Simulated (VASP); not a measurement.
Here is a VASP 6.6.1 calculation.

File INCAR:

```
SYSTEM = Al3HRu4
PREC = Accurate ; ENCUT = 520
EDIFF = 1E-6 ; ISMEAR = 0
SIGMA = 0.1 ; LREAL = .FALSE.
LASPH = .TRUE. ; NELM = 60
ALGO = Fast ; ISIF = 2
LWAVE = .FALSE. ; LCHARG = .FALSE.
LDIPOL = .TRUE. ; IDIPOL = 3
DIPOL = 0.5 0.5 0.485 ; GGA = PS
NBANDS = 43
```

KPOINTS

```
regular mesh
0
G
  10 10 1
  0 0 0
```

File POSCAR:

```
Al3HRu4
1.0
    2.9764078218      0.0000000000      0.0000000000
    0.0000000000      2.9764078218      0.0000000000
    0.0000000000      0.0000000000     27.9292234653
Ru Al H
4 3 1
Direct
    0.5000000000      0.5000000000      0.3043407207
    0.5000000000      0.5000000000      0.4109103798
    0.5000000000      0.5000000000      0.5158760144
    0.5000000000      0.5000000000      0.6222038453
    0.0000000000      0.0000000000      0.3576255503
    0.0000000000      0.0000000000      0.4634611059
    0.0000000000      0.0000000000      0.5675559482
    0.0000000000      0.0000000000      0.6372166929
```

Potentials or basis: VASP PAW PBE potentials, release 64 (Ru_pv, Al, H).

Command:

```sh
$ cat potpaw_PBE.64/Ru_pv/POTCAR potpaw_PBE.64/Al/POTCAR potpaw_PBE.64/H/POTCAR > POTCAR
$ mpirun -np 1 vasp_std > vasp.out
```

(1) Estimate the band gap on the k mesh.

(2) Estimate the largest force.

Answers

(1) zero (bands 33 and 34 overlap by 2.08 eV).

(2) 0.690 eV/Å.

Caveat: the PAW data sets were made with another functional, which shifts forces and pressure a little.

Timing: the PBEsol single point behind this (8 atoms in its input) took 13 min (wall time) on one MPI rank of virtual AMD Turin. The host was shared with other jobs.
